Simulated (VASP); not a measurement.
# Co (Fm-3m) in VASP: notebook, part 2 of 2

VASP 6.6.1. Earlier steps stand in the parts before.

## Step 5: Single point, RPBE

This run uses another cell than the first one, of 10.59 Å³/atom, 0.842 times its volume.

Contents of INCAR:

```
SYSTEM = Co
PREC     = Accurate       ! precision mode
ENCUT    = 600            ! plane-wave cutoff, eV
EDIFF    = 1E-6           ! SCF threshold, eV
ISMEAR   = -1             ! smearing method
SIGMA    = 0.1            ! smearing width, eV
LREAL    = .FALSE.        ! projectors in reciprocal space
LASPH    = .TRUE.         ! aspherical terms in the spheres
NELM     = 120            ! most SCF steps
ALGO     = Normal         ! electronic algorithm
ISIF     = 2              ! what is computed and relaxed
LWAVE    = .FALSE.        ! write WAVECAR
LCHARG   = .TRUE.         ! write CHGCAR
GGA      = RP             ! functional
LELF     = .TRUE.         ! ELF
LVHAR    = .TRUE.       
NBANDS   = 10             ! bands
GGA_COMPAT= .FALSE.
```

Contents of KPOINTS:

```
regular mesh
0
G
  15 15 15
  0 0 0
```

Contents of POSCAR:

```
Co
1.0
    0.0000000000      1.7427815101      1.7427815101
    1.7427815101      0.0000000000      1.7427815101
    1.7427815101      1.7427815101      0.0000000000
Co
1
Direct
    0.0000000000      0.0000000000      0.0000000000
```

Potentials or basis: VASP PAW PBE potentials, release 64 (Co).

Launch:

```
$ cat potpaw_PBE.64/Co/POTCAR > POTCAR
$ mpirun -np 1 vasp_std > vasp.out
```

OUTCAR:

```text
SYSTEM = Co
   PREC = Accurate
   ENCUT = 600
   EDIFF = 1E-6
   ISMEAR = -1
   LREAL = .FALSE.
   LASPH = .TRUE.
   NELM = 120
   ISIF = 2
   GGA = RP

 ion  position               nearest neighbor table
   1  0.000  0.000  0.000-

  LATTYP: Found a face centered cubic cell.
 ALAT       =     3.4855630202

  Lattice vectors:

 A1 = (   0.0000000000,   1.7427815101,   1.7427815101)
 A2 = (   1.7427815101,   0.0000000000,   1.7427815101)
 A3 = (   1.7427815101,   1.7427815101,   0.0000000000)

Analysis of symmetry for initial positions (statically):
=====================================================================
 Subroutine PRICEL returns:
 Original cell was already a primitive cell.

 Routine SETGRP: Setting up the symmetry group for a
 face centered cubic supercell.

 Subroutine GETGRP returns: Found 48 space group operations
 (whereof 48 operations were pure point group operations)
 out of a pool of 48 trial point group operations.

The static configuration has the point symmetry O_h .

Analysis of symmetry for dynamics (positions and initial velocities):
=====================================================================
 Subroutine PRICEL returns:
 Original cell was already a primitive cell.

 Routine SETGRP: Setting up the symmetry group for a
 face centered cubic supercell.

 Subroutine GETGRP returns: Found 48 space group operations
 (whereof 48 operations were pure point group operations)
 out of a pool of 48 trial point group operations.

The dynamic configuration has the point symmetry O_h .

 Subroutine INISYM returns: Found 48 space group operations
 (whereof 48 operations are pure point group operations),
 and found     1 'primitive' translations

----------------------------------------------------------------------------------------

                                     Primitive cell

  volume of cell :      10.5867

  direct lattice vectors                    reciprocal lattice vectors
[... 103 lines left out ...]
   IMIX   =      4    mixing-type and parameters
     AMIX     =   0.40;   BMIX     =  1.00
     AMIX_MAG =   1.60;   BMIX_MAG =  1.00
  volume/ion in A,a.u.               =      10.59        71.44
  Fermi-wavevector in a.u.,A,eV,Ry     =   1.550849  2.930679 32.723797  2.405131
  Thomas-Fermi vector in A             =   2.655453
   LORBIT       =      0    0 simple, 1 ext, 2 COOP (PROOUT), +10 PAW based schemes
   GGA     = RP    functional components
   LHFCALC =     F    Hartree Fock is set to
   AEXX    =    0.0000 exact exchange contribution
   IVDW    =     0    specifies the selected vdW correction
   LEPSILON=     F    determine dielectric tensor
   LRPA    =     F    only Hartree local field effects (RPA)
 non-spin polarized calculation
  energy-cutoff  :      600.00
  volume of cell :       10.59
 maximum number of plane-waves:       364
   NGX =  9   NGY =  9   NGZ =  9

 number of electron       8.9999995 magnetization

 Free energy of the ion-electron system (eV)
  ---------------------------------------------------
  ext. energy  EPLUGINS =         0.00000000
  ---------------------------------------------------
  free energy    TOTEN  =        -6.31772482 eV

  energy without entropy =       -6.23887554  energy(sigma->0) =       -6.27830018

 E-fermi :  10.5806     XC(G=0): -13.4587

 val. band max:       10.5792924817   @ k =   0.4667   0.4000   0.0000
 cond. band min:      10.5970548042   @ k =  -0.3333   0.3333   0.0000
 fundamental gap:      0.0177623225
 Fermi energy:        10.5806393194

 k-point     1 :       0.0000    0.0000    0.0000
  band No.  band energies     occupation
      1       1.6813      2.00000
      2       8.7553      2.00000
      3       8.7553      2.00000
      4       8.7553      2.00000
      5      10.0414      1.99094
      6      10.0414      1.99094
      7      33.8730      0.00000
      8      38.7113      0.00000
      9      38.7113      0.00000
     10      38.7113      0.00000
[... 287 lines left out ...]
 k-point    24 :       0.2000    0.1333    0.0000
  band No.  band energies     occupation
      1       3.2260      2.00000
      2       8.1735      2.00000
      3       9.1586      2.00000
      4       9.2051      2.00000
      5       9.6257      1.99986
      6      10.2529      1.92728
      7      30.9828      0.00000
      8      33.5212      0.00000
      9      33.8268      0.00000
     10      35.9814      0.00000

 [... further k-points ...]
[... 5 lines left out ...]
  --------------------------------------------------------------------------------------
  -------------------------------------------------------------------------------------
  Total       -0.0384714     -0.0384714     -0.0384714      0.0000000      0.0000000      0.0000000
  in kB       -5.8222417     -5.8222417     -5.8222417      0.0000000      0.0000000      0.0000000
  external PRESSURE =      -5.8222417 kB  Pullay stress =       0.0000000 kB

 VOLUME and BASIS-vectors are now :
 -----------------------------------------------------------------------------
  energy-cutoff  :      600.00
  volume of cell :       10.59
      direct lattice vectors                 reciprocal lattice vectors
     0.000000000  1.742781510  1.742781510    -0.286897696  0.286897696  0.286897696
     1.742781510  0.000000000  1.742781510     0.286897696 -0.286897696  0.286897696
     1.742781510  1.742781510  0.000000000     0.286897696  0.286897696 -0.286897696

 POSITION                                       TOTAL-FORCE (eV/Angst)
 -----------------------------------------------------------------------------------
      0.00000      0.00000      0.00000        -0.000000      0.000000      0.000000
 -----------------------------------------------------------------------------------
    total drift:                                0.000000      0.000000      0.000000

  FREE ENERGIE OF THE ION-ELECTRON SYSTEM (eV)
  ---------------------------------------------------
  free  energy   TOTEN  =        -6.3177248246 eV

  energy  without entropy=       -6.2388755351  energy(sigma->0) =       -6.27830018
```

stdout:

```text
POSCAR found type information on POSCAR Co
 POSCAR found :  1 types and       1 ions
 scaLAPACK will be used
 -----------------------------------------------------------------------------
|                                                                             |
|                                                                             |
|     You enforced a specific xc type in the INCAR file but a different       |
|     I HOPE YOU KNOW WHAT YOU ARE DOING!                                     |
|                                                                             |
 -----------------------------------------------------------------------------

 LDA part: xc-table for (Slater+PW92), standard interpolation
 POSCAR, INCAR and KPOINTS ok, starting setup
 FFT: planning ... GRIDC
 FFT: planning ... GRID_SOFT
 FFT: planning ... GRID
 WAVECAR not read
 entering main loop
```

Run time: 13 s. Hardware: 1 thread of Intel Xeon 8259CL, shared host; peak memory 0.14 GiB.

What came out:

* Free energy: -6.3177 eV
* Pressure: -0.6 GPa

Levels at points of the mesh, in eV from the Fermi level:
```tsv
k point	band 1	band 2	band 3	band 4	band 5	band 6	band 7	band 8	band 9
(0.00, 0.00, 0.00)	-8.90	-1.83	-1.83	-1.83	-0.54	-0.54	23.29	28.13	28.13
```

Caveat: the PAW data sets were made with another functional, which shifts forces and pressure a little; the run has no spin polarisation. Spin polarisation is off, so any magnetic state and its effect on volume and gap are missing.

## Step 6: Summary

```tsv
task	spin	cell	k mesh	cutoff (eV)	smearing	gap on the mesh (eV)	pressure (GPa)	moment (μB)
single point	collinear, ferromagnetic start	a = 2.610 Å, angles 60.0°, 1 atom	17 × 17 × 17	520	fermi-dirac 0.05 eV	none	-16.4	1.75
relaxation of cell and atoms	collinear, ferromagnetic start	relaxed from a = 2.502 Å, angles 60.0°, 1 atom	15 × 15 × 15	600	fermi-dirac 0.05 eV	none	0.0	1.67
single point	collinear, ferromagnetic start	a = 2.513 Å, angles 60.0°, 1 atom	25 × 25 × 25	520	fermi-dirac 0.05 eV	none	-0.2	1.68
single point	off	a = 2.465 Å, angles 60.0°, 1 atom	15 × 15 × 15	600	fermi-dirac 0.1 eV	none	-0.6	-
```

Alike in all rows: level RPBE; potentials or basis VASP PAW PBE potentials, release 64 (Co).

Caveats: the PAW data sets were made with another functional, which shifts forces and pressure a little.

Total energies depend on the potentials used, so only differences within one code and one set of settings carry meaning.
